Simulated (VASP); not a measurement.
# Al2As5 (I4/m) in VASP: notebook

Runs on Al2As5. Level: PBE. Tasks: single point.

Program: VASP 6.6.1. These are calculated values, not measurements. Logs are shortened: lines on timing, memory, paths and dates and some standing lists are left out, and cuts for length are marked.

### Step 1. The cell of the first run

Symmetry: I4/m, No. 87, tetragonal system. Conventional cell: a = 6.395 Å, b = 6.395 Å, c = 7.399 Å, α = 90.00°, β = 90.00°, γ = 90.00°. Al (site symmetry -4) has 4 As at 2.51 Å within 3.3 Å. As (site symmetry m) has 4 Al at 2.51 to 3.45 Å and 4 As at 2.73 to 3.39 Å within 3.5 Å. Within 3.7 Å of As (site symmetry 4/m) lie 4 As at 2.77 Å and 8 Al at 3.69 Å.

The cell was generated, and may not be a known phase.

### Step 2. Single point, PBE

Input file INCAR:

```
ALGO = Normal ; EDIFF = 1E-6
ENCUT = 500 ; GGA = PE
GGA_COMPAT = False ; ISIF = 2
ISMEAR = 0 ; LASPH = True
LCHARG = True ; LELF = True
LREAL = False ; LVHAR = True
LWAVE = False ; NBANDS = 24
NELM = 120 ; PREC = Accurate
SIGMA = 0.2
```

Input file KPOINTS:

```
k-points
0
Gamma
  4 4 4
```

Input file POSCAR:

```
Al2As5
1.0
   -3.1974111005      3.1974111005      3.6993899206
    3.1974111005     -3.1974111005      3.6993899206
    3.1974111005      3.1974111005     -3.6993899206
Al As
2 5
Direct
    0.2500000000      0.7500000000      0.5000000000
    0.7500000000      0.2500000000      0.5000000000
    0.6332834174      0.2292819379      0.8625653553
    0.3667165826      0.7707180621      0.1374346447
    0.7707180621      0.6332834174      0.4040014795
    0.2292819379      0.3667165826      0.5959985205
    0.0000000000      0.0000000000      0.0000000000
```

Potentials or basis: VASP PAW PBE potentials, release 64 (Al, As).

Launch:

```console
$ cat potpaw_PBE.64/Al/POTCAR potpaw_PBE.64/As/POTCAR > POTCAR
$ mpirun -np 1 vasp_std > vasp.out
```

OUTCAR:

```text
EDIFF = 1E-6
   ENCUT = 500
   GGA = PE
   ISIF = 2
   ISMEAR = 0
   LASPH = True
   LREAL = False
   NELM = 120
   PREC = Accurate

 ion  position               nearest neighbor table
   1  0.250  0.750  0.500-   3 2.51   4 2.51   5 2.51   6 2.51
   2  0.750  0.250  0.500-   3 2.51   4 2.51   5 2.51   6 2.51
   3  0.633  0.229  0.863-   1 2.51   2 2.51   5 2.73   6 2.73   7 2.77
   4  0.367  0.771  0.137-   1 2.51   2 2.51   6 2.73   5 2.73   7 2.77
   5  0.771  0.633  0.404-   1 2.51   2 2.51   3 2.73   4 2.73   7 2.77
   6  0.229  0.367  0.596-   1 2.51   2 2.51   4 2.73   3 2.73   7 2.77
   7  0.000  0.000  0.000-   6 2.77   3 2.77   4 2.77   5 2.77

  LATTYP: Found a body centered tetragonal cell.
 ALAT       =     6.3948222010
 C/A-ratio  =     1.1569953954

  Lattice vectors:

 A1 = (  -3.1974111005,   3.1974111005,   3.6993899206)
 A2 = (   3.1974111005,  -3.1974111005,   3.6993899206)
 A3 = (   3.1974111005,   3.1974111005,  -3.6993899206)

Analysis of symmetry for initial positions (statically):
=====================================================================
 Subroutine PRICEL returns:
 Original cell was already a primitive cell.

 Routine SETGRP: Setting up the symmetry group for a
 body centered tetragonal supercell.

 Subroutine GETGRP returns: Found  8 space group operations
 (whereof  8 operations were pure point group operations)
 out of a pool of 16 trial point group operations.

The static configuration has the point symmetry C_4h.

Analysis of symmetry for dynamics (positions and initial velocities):
=====================================================================
 Subroutine PRICEL returns:
 Original cell was already a primitive cell.

 Routine SETGRP: Setting up the symmetry group for a
 body centered tetragonal supercell.

 Subroutine GETGRP returns: Found  8 space group operations
 (whereof  8 operations were pure point group operations)
 out of a pool of 16 trial point group operations.

The dynamic configuration has the point symmetry C_4h.

 Subroutine INISYM returns: Found  8 space group operations
 (whereof  8 operations are pure point group operations),
 and found     1 'primitive' translations

----------------------------------------------------------------------------------------

                                     Primitive cell

  volume of cell :     151.2819

  direct lattice vectors                    reciprocal lattice vectors
    -3.197411101  3.197411101  3.699389921     0.000000000  0.156376513  0.135157421
     3.197411101 -3.197411101  3.699389921     0.156376513  0.000000000  0.135157421
     3.197411101  3.197411101 -3.699389921     0.156376513  0.156376513  0.000000000

  length of vectors
     5.842290756  5.842290756  5.842290756     0.206690934  0.206690934  0.221149786

  position of ions in fractional coordinates (direct lattice)
     0.250000000  0.750000000  0.500000000
     0.750000000  0.250000000  0.500000000
     0.633283417  0.229281938  0.862565355
     0.366716583  0.770718062  0.137434645
     0.770718062  0.633283417  0.404001480
     0.229281938  0.366716583  0.595998520
     0.000000000  0.000000000  0.000000000

  ion indices of the primitive-cell ions
   primitive index   ion index
                 1           1
                 2           2
                 3           3
                 4           4
                 5           5
                 6           6
                 7           7

----------------------------------------------------------------------------------------

 KPOINTS: k-points

Automatic generation of k-mesh.
 Grid dimensions read from file:
 generate k-points for:    4    4    4

 Generating k-lattice:

  Cartesian coordinates                     Fractional coordinates (reciprocal lattice)
     0.000000000  0.039094128  0.033789355     0.250000000  0.000000000 -0.000000000
     0.039094128  0.000000000  0.033789355     0.000000000  0.250000000 -0.000000000
     0.039094128  0.039094128  0.000000000     0.000000000  0.000000000  0.250000000

  Length of vectors
     0.051672734  0.051672734  0.055287447

  Shift w.r.t. Gamma in fractional coordinates (k-lattice)
     0.000000000  0.000000000  0.000000000

 Subroutine IBZKPT returns following result:
 ===========================================

 Found     14 irreducible k-points:

 Following reciprocal coordinates:
            Coordinates               Weight
  0.000000  0.000000  0.000000      1.000000
  0.250000  0.000000  0.000000      8.000000
  0.500000  0.000000  0.000000      4.000000
  0.250000  0.250000  0.000000      8.000000
  0.500000  0.250000 -0.000000      8.000000
 -0.250000  0.500000  0.000000      8.000000
 -0.250000  0.250000  0.000000      4.000000
  0.500000  0.500000  0.000000      2.000000
  0.250000  0.250000  0.250000      2.000000
 -0.250000  0.250000  0.250000      4.000000
  0.500000  0.500000  0.250000      4.000000
 -0.250000  0.500000  0.250000      8.000000
 -0.250000 -0.250000  0.250000      2.000000
  0.500000  0.500000  0.500000      1.000000
   k-points           NKPTS =     14   k-points in BZ     NKDIM =     14   number of bands    NBANDS=     24
   number of dos      NEDOS =    301   number of ions     NIONS =      7
   total plane-waves  NPLWV = 110592
   dimension x,y,z NGX =    48 NGY =   48 NGZ =   48
   dimension x,y,z NGXF=    96 NGYF=   96 NGZF=   96
   ions per type =               2   5
   NGX,Y,Z   is equivalent  to a cutoff of  13.66, 13.66, 13.66 a.u.
   NGXF,Y,Z  is equivalent  to a cutoff of  27.32, 27.32, 27.32 a.u.
 SYSTEM =  unknown system
   PREC   = accura    normal or accurate (medium, high low for compatibility)
   ISTART =      0    job   : 0-new  1-cont  2-samecut
   ICHARG =      2    charge: 1-file 2-atom 10-const
   ISPIN  =      1    spin polarized calculation?
   LNONCOLLINEAR =      F non collinear calculations
   LSORBIT =      F    spin-orbit coupling
   LASPH  =      T    aspherical Exc in radial PAW
   ENCUT  =  500.0 eV  36.75 Ry    6.06 a.u.  10.65 10.65 10.65*2*pi/ulx,y,z
   NELM   =    120;   NELMIN=  2; NELMDL= -5     # of ELM steps
   EDIFF  = 0.1E-05   stopping-criterion for ELM
   LREAL  =      F    real-space projection
   EDIFFG = 0.1E-04   stopping-criterion for IOM
   NSW    =      0    number of steps for IOM
   IBRION =     -1    ionic relax: 0-MD 1-quasi-New 2-CG
   NFREE  =      0    steps in history (QN), initial steepest desc. (CG)
   ISIF   =      2    stress and relaxation
   ISYM   =      2    0-nonsym 1-usesym 2-fastsym
   POTIM  = 0.5000    time-step for ionic-motion
   TEBEG  =    0.0;   TEEND  =   0.0 temperature during run
   PSTRESS=    0.0 pullay stress
   NELECT =      31.0000    total number of electrons
   NUPDOWN=      -1.0000    fix difference up-down
   EMIN   =  10.00;   EMAX   =-10.00  energy-range for DOS
   EFERMI =   0.00;   METHOD = LEGACY
   ISMEAR =     0;   SIGMA  =   0.20  broadening in eV -4-tet -1-fermi 0-gaus
   EFERMI_NEDOS =   21; number of points for ismear=-14 and -15
   IALGO  =     38    algorithm
   IMIX   =      4    mixing-type and parameters
     AMIX     =   0.40;   BMIX     =  1.00
     AMIX_MAG =   1.60;   BMIX_MAG =  1.00
  volume/ion in A,a.u.               =      21.61       145.84
  Fermi-wavevector in a.u.,A,eV,Ry     =   0.965161  1.823890 12.674310  0.931536
  Thomas-Fermi vector in A             =   2.094854
   LORBIT       =      0    0 simple, 1 ext, 2 COOP (PROOUT), +10 PAW based schemes
   GGA     = PE    functional components
   LHFCALC =     F    Hartree Fock is set to
   AEXX    =    0.0000 exact exchange contribution
   IVDW    =     0    specifies the selected vdW correction
   LEPSILON=     F    determine dielectric tensor
   LRPA    =     F    only Hartree local field effects (RPA)
 non-spin polarized calculation
 Gauss-broadening in eV      SIGMA  =   0.20
  energy-cutoff  :      500.00
  volume of cell :      151.28
 maximum number of plane-waves:      3881
 NGX is ok and might be reduce to    48
   NGX = 21   NGY = 21   NGZ = 21

 number of electron      30.9999999 magnetization

 Free energy of the ion-electron system (eV)
  ---------------------------------------------------
  ext. energy  EPLUGINS =         0.00000000
  ---------------------------------------------------
  free energy    TOTEN  =       -30.48950424 eV

  energy without entropy =      -30.43416316  energy(sigma->0) =      -30.46183370

 E-fermi :   5.0019     XC(G=0):  -9.6782

 val. band max:        4.8651793867   @ k =  -0.2500   0.5000   0.2500
 cond. band min:       5.0164289431   @ k =   0.5000   0.5000   0.5000
 fundamental gap:      0.1512495564
 Fermi energy:         5.0019462606

 k-point     1 :       0.0000    0.0000    0.0000
  band No.  band energies     occupation
      1      -8.6680      2.00000
      2      -5.5041      2.00000
      3      -5.5041      2.00000
      4      -4.8900      2.00000
      5      -4.6763      2.00000
      6      -0.1704      2.00000
[... 16 lines left out ...]
     23      10.4476      0.00000
     24      10.5501      0.00000

 k-point     2 :       0.2500    0.0000    0.0000
  band No.  band energies     occupation
      1      -8.3735      2.00000
      2      -6.3473      2.00000
      3      -5.6011      2.00000
      4      -4.8348      2.00000
      5      -4.3988      2.00000
      6      -0.9391      2.00000
[... 16 lines left out ...]
     23       9.1861      0.00000
     24       9.8147      0.00000

 k-point     3 :       0.5000    0.0000    0.0000
  band No.  band energies     occupation
      1      -7.6625      2.00000
      2      -7.3888      2.00000
      3      -5.6871      2.00000
      4      -4.8118      2.00000
      5      -4.3373      2.00000
      6      -1.2956      2.00000
[... 16 lines left out ...]
     23       9.4654      0.00000
     24       9.7376      0.00000

 k-point     4 :       0.2500    0.2500    0.0000
  band No.  band energies     occupation
      1      -7.9338      2.00000
      2      -6.4799      2.00000
      3      -6.3924      2.00000
      4      -5.3026      2.00000
      5      -3.7676      2.00000
      6      -0.7828      2.00000
[... 16 lines left out ...]
     23       8.9806      0.00000
     24       9.5872      0.00000

 k-point     5 :       0.5000    0.2500   -0.0000
  band No.  band energies     occupation
      1      -7.6159      2.00000
      2      -7.0348      2.00000
      3      -6.1423      2.00000
      4      -5.7238      2.00000
      5      -3.2674      2.00000
      6      -0.8494      2.00000
[... 16 lines left out ...]
     23       9.5584      0.00000
     24       9.8203      0.00000

 k-point     6 :      -0.2500    0.5000    0.0000
  band No.  band energies     occupation
      1      -7.6069      2.00000
      2      -7.0419      2.00000
      3      -6.2468      2.00000
      4      -5.5632      2.00000
      5      -3.4143      2.00000
      6      -0.8072      2.00000
[... 16 lines left out ...]
     23       9.3663      0.00000
     24       9.7370      0.00000
[... 109 lines left out ...]
 k-point    11 :       0.5000    0.5000    0.2500
  band No.  band energies     occupation
      1      -7.5269      2.00000
      2      -6.7898      2.00000
      3      -6.6302      2.00000
      4      -5.1785      2.00000
      5      -3.8815      2.00000
      6      -1.6563      2.00000
[... 16 lines left out ...]
     23       8.6718      0.00000
     24       9.2169      0.00000

 k-point    12 :      -0.2500    0.5000    0.2500
  band No.  band energies     occupation
      1      -7.8408      2.00000
      2      -6.8072      2.00000
      3      -5.8354      2.00000
      4      -5.1540      2.00000
      5      -4.4373      2.00000
      6      -1.4635      2.00000
[... 16 lines left out ...]
     23       8.7901      0.00000
     24       9.2249      0.00000

 k-point    13 :      -0.2500   -0.2500    0.2500
  band No.  band energies     occupation
      1      -8.3236      2.00000
      2      -5.7486      2.00000
      3      -5.7486      2.00000
      4      -5.2408      2.00000
      5      -4.8586      2.00000
      6      -0.6787      2.00000
[... 16 lines left out ...]
     23       9.0064      0.00000
     24       9.0064      0.00000

 k-point    14 :       0.5000    0.5000    0.5000
  band No.  band energies     occupation
      1      -7.8899      2.00000
      2      -5.9663      2.00000
      3      -5.9663      2.00000
      4      -5.5422      2.00000
      5      -5.0292      2.00000
      6      -2.0338      2.00000
[... 16 lines left out ...]
     23       8.1912      0.00000
     24       8.2592      0.00000

------------------------ aborting loop because EDIFF is reached ----------------------------------------

  FORCE on cell =-STRESS in cart. coord.  units (eV):
  Direction    XX          YY          ZZ          XY          YZ          ZX
  --------------------------------------------------------------------------------------
  -------------------------------------------------------------------------------------
  Total        0.1470704      0.1470704      0.2647301      0.0000004      0.0000000      0.0000000
  in kB        1.5575747      1.5575747      2.8036701      0.0000045      0.0000000      0.0000000
  external PRESSURE =       1.9729398 kB  Pullay stress =       0.0000000 kB

 VOLUME and BASIS-vectors are now :
 -----------------------------------------------------------------------------
  energy-cutoff  :      500.00
  volume of cell :      151.28
      direct lattice vectors                 reciprocal lattice vectors
    -3.197411101  3.197411101  3.699389921     0.000000000  0.156376513  0.135157421
     3.197411101 -3.197411101  3.699389921     0.156376513  0.000000000  0.135157421
     3.197411101  3.197411101 -3.699389921     0.156376513  0.156376513  0.000000000

 POSITION                                       TOTAL-FORCE (eV/Angst)
 -----------------------------------------------------------------------------------
      3.19741      0.00000      1.84969        -0.000000     -0.000000     -0.000000
      0.00000      3.19741      1.84969         0.000000      0.000000     -0.000000
      1.46622      4.04973      0.00000         0.007117      0.005275      0.000000
      1.73119     -0.85232      3.69939        -0.007117     -0.005275     -0.000000
      0.85232      1.73119      3.69939         0.005275     -0.007117      0.000000
      2.34509      1.46622     -0.00000        -0.005275      0.007117     -0.000000
      0.00000      0.00000      0.00000        -0.000000      0.000000     -0.000000
 -----------------------------------------------------------------------------------
    total drift:                               -0.000000     -0.000000     -0.000000

  FREE ENERGIE OF THE ION-ELECTRON SYSTEM (eV)
  ---------------------------------------------------
  free  energy   TOTEN  =       -30.4895042354 eV

  energy  without entropy=      -30.4341631626  energy(sigma->0) =      -30.46183370
```

It took 45 s on 1 thread of Intel Xeon 8481C, shared host; peak memory 0.32 GiB.

What came out:

* Free energy: -30.4895 eV
* Pressure: 0.2 GPa
* Largest force: 0.009 eV/Å
* Band gap on the k mesh: zero (an odd number of electrons rules out a gap without spin polarisation)

Forces on the atoms (eV/Å):
```
Al   0.000  0.000  0.000
Al   0.000  0.000  0.000
As   0.007  0.005  0.000
As  -0.007 -0.005  0.000
As   0.005 -0.007  0.000
As  -0.005  0.007  0.000
As   0.000  0.000  0.000
```

Caveat: an odd number of electrons without spin polarisation forces a metal; a magnetic or distorted state may lie lower.

### Step 3. Single point, PBE

Input file INCAR:

```
ALGO = Normal
EDIFF = 1E-6
ENCUT = 500
GGA = PE
GGA_COMPAT = False
ISIF = 2
ISMEAR = 0
LASPH = True
LCHARG = False
LREAL = False
LWAVE = False
NBANDS = 24
NELM = 120
PREC = Accurate
SIGMA = 0.2
```

KPOINTS is that of step 2.

Input file POSCAR:

```
Al2As5
1.0
   -3.1922567177      3.1922567177      3.7167401628
    3.1922567177     -3.1922567177      3.7167401628
    3.1922567177      3.1922567177     -3.7167401628
Al As
2 5
Direct
    0.7500000000      0.2500000000      0.5000000000
    0.2500000000      0.7500000000      0.5000000000
    0.6322075506      0.2285620241      0.8607695747
    0.3677924494      0.7714379759      0.1392304253
    0.7714379759      0.6322075506      0.4036455264
    0.2285620241      0.3677924494      0.5963544736
    0.0000000000      0.0000000000      0.0000000000
```

Potentials or basis: VASP PAW PBE potentials, release 64 (Al, As).

Launch:

```console
$ cat potpaw_PBE.64/Al/POTCAR potpaw_PBE.64/As/POTCAR > POTCAR
$ mpirun -np 1 vasp_std > vasp.out
```

It took 53 s on 1 thread of Intel Xeon 8481C, shared host; peak memory 0.32 GiB.

It converged, with:

| Property | Result |
| --- | --- |
| Free energy | -30.4886 eV |
| Pressure | 0.2 GPa |
| Largest force | 0.039 eV/Å |
| Band gap on the k mesh | zero (an odd number of electrons rules out a gap without spin polarisation) |

Forces in eV/Å, atoms in the order of the input:
```
Al   0.000  0.000  0.000
Al   0.000  0.000  0.000
As   0.031  0.024  0.000
As  -0.031 -0.024  0.000
As   0.024 -0.031  0.000
As  -0.024  0.031  0.000
As   0.000  0.000  0.000
```

Stress tensor (GPa, compression positive):
```
 0.37  0.00  0.00
 0.00  0.37  0.00
 0.00  0.00 -0.01
```

Levels at points of the mesh, in eV from the Fermi level:
```csv
k point,band 12,band 13,band 14,band 15,band 16,band 17,band 18,band 19
"(0.00, 0.00, 0.00)",-3.61,-2.72,-1.33,0.38,0.59,0.59,1.52,1.70
"(0.50, 0.00, 0.00)",-1.92,-1.48,-0.98,-0.81,-0.35,-0.33,1.16,2.01
"(0.50, 0.50, 0.00)",-2.89,-2.59,-1.84,-1.36,0.38,1.28,1.74,1.91
"(0.50, 0.50, 0.50)",-1.54,-1.52,0.01,1.00,1.00,1.43,1.61,3.00
```

Caveat: an odd number of electrons without spin polarisation forces a metal; a magnetic or distorted state may lie lower.

The gap in the log of VASP goes by the Fermi energy; the results here count the filled bands.